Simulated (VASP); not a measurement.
# CoH4 (Im-3m) in VASP: a series of runs, part 2 of 2

VASP 6.6.1.

**3. Single point, PBE**

This run uses another cell than the first one, of 5.34 Å³/atom.

INCAR

```
PREC = Accurate ; ENCUT = 600
EDIFF = 1E-6 ; ISMEAR = 0
SIGMA = 0.1 ; LREAL = F
LASPH = T ; NELM = 120
ALGO = Normal ; ISIF = 2
LWAVE = F ; LCHARG = F
GGA = PE ; NBANDS = 14
GGA_COMPAT = F
```

KPOINTS

```
regular mesh
0
Gamma
  14 14 14
```

POSCAR

```
CoH4
1.0
   -1.8830669516      1.8830669516      1.8830669516
    1.8830669516     -1.8830669516      1.8830669516
    1.8830669516      1.8830669516     -1.8830669516
Co H
1 4
Direct
    0.0000000000      0.0000000000      0.0000000000
    0.0000000000      0.5000000000      0.0000000000
    0.5000000000      0.5000000000      0.5000000000
    0.0000000000      0.0000000000      0.5000000000
    0.5000000000      0.0000000000      0.0000000000
```

Potentials or basis: VASP PAW PBE potentials, release 64 (Co, H).

On the command line:

```console
$ cat potpaw_PBE.64/Co/POTCAR potpaw_PBE.64/H/POTCAR > POTCAR
$ mpirun -np 1 vasp_std > vasp.out
```

OUTCAR:

```text
PREC = Accurate
   ENCUT = 600
   EDIFF = 1E-6
   ISMEAR = 0
   LREAL = F
   LASPH = T
   NELM = 120
   ISIF = 2
   GGA = PE

 ion  position               nearest neighbor table
   1  0.000  0.000  0.000-   2 1.63   3 1.63   4 1.63   5 1.63   4 1.63   2 1.63   5 1.63   3 1.63

   2  0.000  0.500  0.000-   1 1.63   1 1.63
   3  0.500  0.500  0.500-   1 1.63   1 1.63
   4  0.000  0.000  0.500-   1 1.63   1 1.63
[... 612 lines left out ...]
  Direction    XX          YY          ZZ          XY          YZ          ZX
  --------------------------------------------------------------------------------------
  -------------------------------------------------------------------------------------
  Total       -0.0163336     -0.0163336     -0.0163336     -0.0000000      0.0000000     -0.0000000
  in kB       -0.9797939     -0.9797939     -0.9797939     -0.0000000      0.0000000     -0.0000000
  external PRESSURE =      -0.9797939 kB  Pullay stress =       0.0000000 kB

 VOLUME and BASIS-vectors are now :
 -----------------------------------------------------------------------------
  energy-cutoff  :      600.00
  volume of cell :       26.71
      direct lattice vectors                 reciprocal lattice vectors
    -1.883066952  1.883066952  1.883066952     0.000000000  0.265524282  0.265524282
     1.883066952 -1.883066952  1.883066952     0.265524282  0.000000000  0.265524282
     1.883066952  1.883066952 -1.883066952     0.265524282  0.265524282  0.000000000

 POSITION                                       TOTAL-FORCE (eV/Angst)
 -----------------------------------------------------------------------------------
      0.00000      0.00000      0.00000         0.000000      0.000000      0.000000
      0.94153     -0.94153      0.94153        -0.000000     -0.000000     -0.000000
      0.94153      0.94153      0.94153        -0.000000     -0.000000     -0.000000
      0.94153      0.94153     -0.94153        -0.000000     -0.000000      0.000000
     -0.94153      0.94153      0.94153         0.000000      0.000000     -0.000000
 -----------------------------------------------------------------------------------
    total drift:                               -0.000000     -0.000000     -0.000000

  FREE ENERGIE OF THE ION-ELECTRON SYSTEM (eV)
  ---------------------------------------------------
  free  energy   TOTEN  =       -18.4869553978 eV

  energy  without entropy=      -18.4831753967  energy(sigma->0) =      -18.48506540
```

OSZICAR:

```text
N       E                     dE             d eps       ncg     rms          rms(c)
DAV:   1     0.467729057414E+02    0.46773E+02   -0.60965E+03  2928   0.104E+03
DAV:   2    -0.182823088292E+02   -0.65055E+02   -0.58905E+02  3128   0.199E+02
DAV:   3    -0.212003349488E+02   -0.29180E+01   -0.28856E+01  3638   0.473E+01
DAV:   4    -0.212327863371E+02   -0.32451E-01   -0.32444E-01  3558   0.454E+00
DAV:   5    -0.212335222112E+02   -0.73587E-03   -0.73583E-03  3654   0.699E-01    0.167E+01
DAV:   6    -0.242213282812E+02   -0.29878E+01   -0.74914E+01  3662   0.109E+02    0.200E+01
DAV:   7    -0.185150763604E+02    0.57063E+01   -0.35375E+01  3734   0.803E+01    0.255E+00
DAV:   8    -0.184906564390E+02    0.24420E-01   -0.42130E-01  3430   0.506E+00    0.128E+00
DAV:   9    -0.184885298333E+02    0.21266E-02   -0.66653E-02  4296   0.224E+00    0.452E-01
DAV:  10    -0.184869786572E+02    0.15512E-02   -0.65003E-03  4362   0.878E-01    0.128E-01
DAV:  11    -0.184869768371E+02    0.18201E-05   -0.30824E-04  3218   0.201E-01    0.415E-02
DAV:  12    -0.184869547216E+02    0.22115E-04   -0.14086E-04  3836   0.151E-01    0.153E-02
DAV:  13    -0.184869564738E+02   -0.17522E-05   -0.73912E-06  3650   0.295E-02    0.892E-03
DAV:  14    -0.184869554160E+02    0.10578E-05   -0.35122E-06  1714   0.196E-02    0.968E-04
DAV:  15    -0.184869553978E+02    0.18250E-07   -0.16233E-07  1678   0.421E-03
   1 F= -.18486955E+02 E0= -.18485065E+02  d E =-.378000E-02
```

Run time: 66 s. Hardware: 1 thread of Intel Xeon 8481C, shared host; peak memory 0.19 GiB.

What came out:

- Free energy: -18.4870 eV
- Pressure: -0.1 GPa
- Band gap on the k mesh: zero (an odd number of electrons rules out a gap without spin polarisation)

Caveat: an odd number of electrons without spin polarisation forces a metal; a magnetic or distorted state may lie lower; the run has no spin polarisation.
